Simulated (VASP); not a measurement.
# FeOs2 in VASP: single point with PBE

Aim: the single point of FeOs2 with PBE.

Program: VASP 6.6.1. These are calculated values, not measurements. Logs are shortened: lines on timing, memory, paths and dates and some standing lists are left out, and cuts for length are marked.

### 1 The cell of the first run

The cell holds a disordered packing, 12 atoms: a = 5.523 Å, b = 6.756 Å, c = 5.119 Å, α = 71.76°, β = 73.06°, γ = 86.45°.

### 2 Single point, PBE

INCAR

```
PREC = Accurate
ENCUT = 520
EDIFF = 1E-7
ISMEAR = -1
SIGMA = 0.1
LREAL = F
LASPH = T
NELM = 60
ALGO = Normal
ISIF = 2
LWAVE = F
LCHARG = F
GGA = PE
NBANDS = 60
```

KPOINTS

```
Automatic mesh
0
Gamma
  4 3 4
  0.5 0 0
```

POSCAR

```
FeOs2
1.0
    5.4939570000      0.1365010000      0.5506400000
    0.1101380000      6.5960090000      1.4596040000
    0.9861300000      0.5188440000      4.9960140000
Os Fe
8 4
Direct
    0.0864280000      0.9739550000      0.3572240000
    0.3618020000      0.9797170000      0.7732260000
    0.6364660000      0.5913610000      0.0328980000
    0.3335680000      0.2849530000      0.3366420000
    0.6486350000      0.0042020000      0.2825160000
    0.1724470000      0.6236950000      0.0752990000
    0.3361160000      0.6521050000      0.4739240000
    0.9567710000      0.3118110000      0.0633600000
    0.4099550000      0.3251280000      0.8130390000
    0.8260880000      0.6585680000      0.4823720000
    0.9109960000      0.9016540000      0.8752130000
    0.8868380000      0.2631560000      0.6369040000
```

Potentials or basis: VASP PAW PBE potentials, release 64 (Os, Fe).

Command:

```bash
$ cat potpaw_PBE.64/Os/POTCAR potpaw_PBE.64/Fe/POTCAR > POTCAR
$ mpirun -np 1 vasp_std > vasp.out
```

OUTCAR:

```text
PREC = Accurate
   ENCUT = 520
   EDIFF = 1E-7
   ISMEAR = -1
   LREAL = F
   LASPH = T
   NELM = 60
   ISIF = 2
   GGA = PE

 ion  position               nearest neighbor table
   1  0.086  0.974  0.357-  11 2.44  10 2.45   8 2.50   7 2.51   4 2.53   5 2.54  12 2.77   2 2.92
                             2 2.97   5 3.03  11 3.08   6 3.08   9 3.17
   2  0.362  0.980  0.773-   9 2.44  11 2.45   5 2.51   6 2.51   4 2.56   1 2.92   1 2.97   3 3.07
                             7 3.09  11 3.21
   3  0.636  0.591  0.033-  11 2.44   8 2.51   6 2.51   7 2.52   4 2.53  10 2.60   9 2.90  10 2.95
                             6 3.06   2 3.07
   4  0.334  0.285  0.337-  12 2.48   9 2.52   5 2.52   6 2.52   3 2.53   1 2.53   2 2.56   9 2.69
                             7 2.78   8 2.80   8 3.31
   5  0.649  0.004  0.283-  11 2.44  10 2.50   2 2.51   8 2.52   4 2.52   1 2.54   7 2.77   1 3.03
                            12 3.14   9 3.23
   6  0.172  0.624  0.075-  11 2.45  10 2.45   8 2.51   3 2.51   2 2.51   4 2.52   7 2.52   9 2.82
                             7 2.89   3 3.06   1 3.08  12 3.18
   7  0.336  0.652  0.474-   9 2.44   1 2.51   3 2.52   6 2.52  10 2.72   5 2.77   4 2.78  10 2.80
                             6 2.89   2 3.09   8 3.37
   8  0.957  0.312  0.063-  12 2.45   9 2.45   1 2.50   3 2.51   6 2.51   5 2.52  12 2.76   4 2.80
                            11 3.25   4 3.31   7 3.37
   9  0.410  0.325  0.813-   7 2.44   2 2.44   8 2.45   4 2.52  12 2.58   4 2.69   6 2.82   3 2.90
                            10 3.03   1 3.17   5 3.23
  10  0.826  0.659  0.482-   6 2.45   1 2.45   5 2.50  12 2.57   3 2.60   7 2.72   7 2.80  11 2.94
                             3 2.95   9 3.03  11 3.11
  11  0.911  0.902  0.875-  12 2.38   5 2.44   1 2.44   3 2.44   2 2.45   6 2.45  10 2.94   1 3.08
                            10 3.11   2 3.21   8 3.25
  12  0.887  0.263  0.637-  11 2.38   8 2.45   4 2.48  10 2.57   9 2.58   8 2.76   1 2.77   5 3.14
                             6 3.18

  LATTYP: Found a triclinic cell.
 ALAT       =     5.5231694208
 B/A-ratio  =     2.2063927632
 C/A-ratio  =     0.9267812939
 COS(alpha) =     0.0176417730
 COS(beta)  =     0.2914414234
 COS(gamma) =     0.8183469017

  Lattice vectors:

 A1 = (   5.4939570000,   0.1365010000,   0.5506400000)
 A2 = (  10.1119220000,   6.3501670000,  -2.4351300000)
 A3 = (   0.9861300000,   0.5188440000,   4.9960140000)

Analysis of symmetry for initial positions (statically):
=====================================================================
 Subroutine PRICEL returns:
 Original cell was already a primitive cell.

 Routine SETGRP: Setting up the symmetry group for a
 triclinic supercell.

 Subroutine GETGRP returns: Found  1 space group operations
 (whereof  1 operations were pure point group operations)
 out of a pool of  2 trial point group operations.

The static configuration has the point symmetry C_1 .

Analysis of symmetry for dynamics (positions and initial velocities):
=====================================================================
 Subroutine PRICEL returns:
 Original cell was already a primitive cell.

 Routine SETGRP: Setting up the symmetry group for a
 triclinic supercell.

 Subroutine GETGRP returns: Found  1 space group operations
 (whereof  1 operations were pure point group operations)
 out of a pool of  2 trial point group operations.

The dynamic configuration has the point symmetry C_1 .

 Subroutine INISYM returns: Found  1 space group operations
 (whereof  1 operations are pure point group operations),
 and found     1 'primitive' translations

----------------------------------------------------------------------------------------

                                     Primitive cell

  volume of cell :     173.4571

  direct lattice vectors                    reciprocal lattice vectors
     5.493957000  0.136501000  0.550640000     0.185616222  0.005125812 -0.037169876
     0.110138000  6.596009000  1.459604000    -0.002284511  0.155109752 -0.015657470
     0.986130000  0.518844000  4.996014000    -0.019790424 -0.045880834  0.208830665

  length of vectors
     5.523169421  6.756471634  5.118770102     0.189370683  0.155914754  0.214725309

[... 32 lines left out ...]

Automatic generation of k-mesh.
 Grid dimensions read from file:
 generate k-points for:    4    3    4

 Generating k-lattice:

  Cartesian coordinates                     Fractional coordinates (reciprocal lattice)
     0.046404056  0.001281453 -0.009292469     0.250000000  0.000000000  0.000000000
    -0.000761504  0.051703251 -0.005219157     0.000000000  0.333333333  0.000000000
    -0.004947606 -0.011470209  0.052207666    -0.000000000 -0.000000000  0.250000000

  Length of vectors
     0.047342671  0.051971585  0.053681327

  Shift w.r.t. Gamma in fractional coordinates (k-lattice)
     0.500000000  0.000000000  0.000000000

 Subroutine IBZKPT returns following result:
 ===========================================

 Found     24 irreducible k-points:

 Following reciprocal coordinates:
            Coordinates               Weight
  0.125000  0.000000  0.000000      2.000000
  0.375000  0.000000  0.000000      2.000000
  0.125000  0.333333  0.000000      2.000000
  0.375000  0.333333  0.000000      2.000000
 -0.375000  0.333333  0.000000      2.000000
 -0.125000  0.333333  0.000000      2.000000
[... 16 lines left out ...]
 -0.375000  0.333333  0.500000      2.000000
 -0.125000  0.333333  0.500000      2.000000
   k-points           NKPTS =     24   k-points in BZ     NKDIM =     24   number of bands    NBANDS=     60
   number of dos      NEDOS =    301   number of ions     NIONS =     12
   total plane-waves  NPLWV =  84000
   dimension x,y,z NGX =    42 NGY =   50 NGZ =   40
   dimension x,y,z NGXF=    84 NGYF=  100 NGZF=   80
   ions per type =               8   4
   NGX,Y,Z   is equivalent  to a cutoff of  12.64, 12.30, 12.99 a.u.
   NGXF,Y,Z  is equivalent  to a cutoff of  25.28, 24.61, 25.98 a.u.
 SYSTEM =  unknown system
   PREC   = accura    normal or accurate (medium, high low for compatibility)
   ISTART =      0    job   : 0-new  1-cont  2-samecut
   ICHARG =      2    charge: 1-file 2-atom 10-const
   ISPIN  =      1    spin polarized calculation?
   LNONCOLLINEAR =      F non collinear calculations
   LSORBIT =      F    spin-orbit coupling
   LASPH  =      T    aspherical Exc in radial PAW
   ENCUT  =  520.0 eV  38.22 Ry    6.18 a.u.  10.27 12.56  9.52*2*pi/ulx,y,z
   NELM   =     60;   NELMIN=  2; NELMDL= -5     # of ELM steps
   EDIFF  = 0.1E-06   stopping-criterion for ELM
   LREAL  =      F    real-space projection
   EDIFFG = 0.1E-05   stopping-criterion for IOM
   NSW    =      0    number of steps for IOM
   IBRION =     -1    ionic relax: 0-MD 1-quasi-New 2-CG
   NFREE  =      0    steps in history (QN), initial steepest desc. (CG)
   ISIF   =      2    stress and relaxation
   ISYM   =      2    0-nonsym 1-usesym 2-fastsym
   POTIM  = 0.5000    time-step for ionic-motion
   TEBEG  =    0.0;   TEEND  =   0.0 temperature during run
   PSTRESS=    0.0 pullay stress
   NELECT =      96.0000    total number of electrons
   NUPDOWN=      -1.0000    fix difference up-down
   EMIN   =  10.00;   EMAX   =-10.00  energy-range for DOS
   EFERMI =   0.00;   METHOD = LEGACY
   ISMEAR =    -1;   SIGMA  =   0.10  broadening in eV -4-tet -1-fermi 0-gaus
   EFERMI_NEDOS =   21; number of points for ismear=-14 and -15
   IALGO  =     38    algorithm
   IMIX   =      4    mixing-type and parameters
     AMIX     =   0.40;   BMIX     =  1.00
     AMIX_MAG =   1.60;   BMIX_MAG =  1.00
  volume/ion in A,a.u.               =      14.45        97.55
  Fermi-wavevector in a.u.,A,eV,Ry     =   1.344109  2.539998 24.580689  1.806630
  Thomas-Fermi vector in A             =   2.472129
   LORBIT       =      0    0 simple, 1 ext, 2 COOP (PROOUT), +10 PAW based schemes
   GGA     = PE    functional components
   LHFCALC =     F    Hartree Fock is set to
   AEXX    =    0.0000 exact exchange contribution
   IVDW    =     0    specifies the selected vdW correction
   LEPSILON=     F    determine dielectric tensor
   LRPA    =     F    only Hartree local field effects (RPA)
 non-spin polarized calculation
  energy-cutoff  :      520.00
  volume of cell :      173.46
 maximum number of plane-waves:      4692
 NGX is ok and might be reduce to    42
   NGX = 21   NGY = 25   NGZ = 19

 number of electron      96.0000003 magnetization

 Free energy of the ion-electron system (eV)
  ---------------------------------------------------
  ext. energy  EPLUGINS =         0.00000000
  ---------------------------------------------------
  free energy    TOTEN  =      -112.66172191 eV

  energy without entropy =     -112.00996738  energy(sigma->0) =     -112.33584465

 E-fermi :   7.2448     XC(G=0): -13.1225

 val. band max:        7.2404784887   @ k =   0.1250   0.3333   0.2500
 cond. band min:       7.2480610501   @ k =   0.3750   0.3333   0.5000
 fundamental gap:      0.0075825614
 Fermi energy:         7.2447579900

 k-point     1 :       0.1250    0.0000    0.0000
  band No.  band energies     occupation
      1      -2.3340      2.00000
      2       0.4292      2.00000
      3       0.5547      2.00000
      4       0.8226      2.00000
      5       1.1440      2.00000
      6       1.4037      2.00000
[... 1501 lines left out ...]
     59       8.6072      0.00000
     60       8.8238      0.00000

------------------------ aborting loop because EDIFF is reached ----------------------------------------

  FORCE on cell =-STRESS in cart. coord.  units (eV):
  Direction    XX          YY          ZZ          XY          YZ          ZX
  --------------------------------------------------------------------------------------
  -------------------------------------------------------------------------------------
  Total        1.4974292     13.0698691     -4.0540709     -2.0286287     -7.9018089     -5.9075332
  in kB       13.8313591    120.7229411    -37.4463861    -18.7379097    -72.9869288    -54.5663294
  external PRESSURE =      32.3693047 kB  Pullay stress =       0.0000000 kB

 VOLUME and BASIS-vectors are now :
 -----------------------------------------------------------------------------
  energy-cutoff  :      520.00
  volume of cell :      173.46
      direct lattice vectors                 reciprocal lattice vectors
     5.493957000  0.136501000  0.550640000     0.185616222  0.005125812 -0.037169876
     0.110138000  6.596009000  1.459604000    -0.002284511  0.155109752 -0.015657470
     0.986130000  0.518844000  4.996014000    -0.019790424 -0.045880834  0.208830665

 POSITION                                       TOTAL-FORCE (eV/Angst)
 -----------------------------------------------------------------------------------
      0.93437      6.62136      3.25388        -0.513276     -0.908483      0.813654
      2.85813      6.91279      5.49227         1.201680      0.174319      0.138043
      3.59429      4.00457      1.37798         2.252095      1.265444     -1.026808
      2.19597      2.09975      2.28146        -0.301531      0.599256      1.900930
      3.84263      0.26284      1.77475        -0.563153     -1.127102     -1.457500
      1.09036      4.17651      1.38150        -1.604767      1.001073     -0.132013
      2.38578      4.59306      3.50462         0.750905     -0.701320      1.131504
      5.35328      2.22018      1.29850        -0.233080      0.544821     -2.310264
      3.08985      2.62235      4.76225         1.205416      0.580101     -0.098496
      5.08671      4.70696      3.82606        -1.070646     -0.551119      0.352103
      5.96735      6.52577      6.19027        -0.778226     -0.426260      0.334036
      5.52930      2.18729      4.05441        -0.345417     -0.450731      0.354811
 -----------------------------------------------------------------------------------
    total drift:                               -0.000284      0.000587      0.000033

  FREE ENERGIE OF THE ION-ELECTRON SYSTEM (eV)
  ---------------------------------------------------
  free  energy   TOTEN  =      -112.6617219121 eV

  energy  without entropy=     -112.0099673812  energy(sigma->0) =     -112.33584465
```

Run time: 13 min. Hardware: 1 thread of Intel Xeon 6975P-C (Granite Rapids), shared host; peak memory 0.36 GiB.

Results:

```
Free energy            : -112.6617 eV
Pressure               : 3.2 GPa
Largest force          : 2.780 eV/Å
Band gap on the k mesh : zero (bands 48 and 49 overlap by 0.11 eV)
```

Forces in eV/Å, atoms in the order of the input:
```
Os  -0.513 -0.908  0.814
Os   1.202  0.174  0.138
Os   2.252  1.265 -1.027
Os  -0.302  0.599  1.901
Os  -0.563 -1.127 -1.458
Os  -1.605  1.001 -0.132
Os   0.751 -0.701  1.132
Os  -0.233  0.545 -2.310
Fe   1.205  0.580 -0.098
Fe  -1.071 -0.551  0.352
Fe  -0.778 -0.426  0.334
Fe  -0.345 -0.451  0.355
```

Caveat: spin-orbit coupling is left out, which moves the levels of the heavy elements; the run has no spin polarisation. Spin polarisation is off, so any magnetic state and its effect on volume and gap are missing.
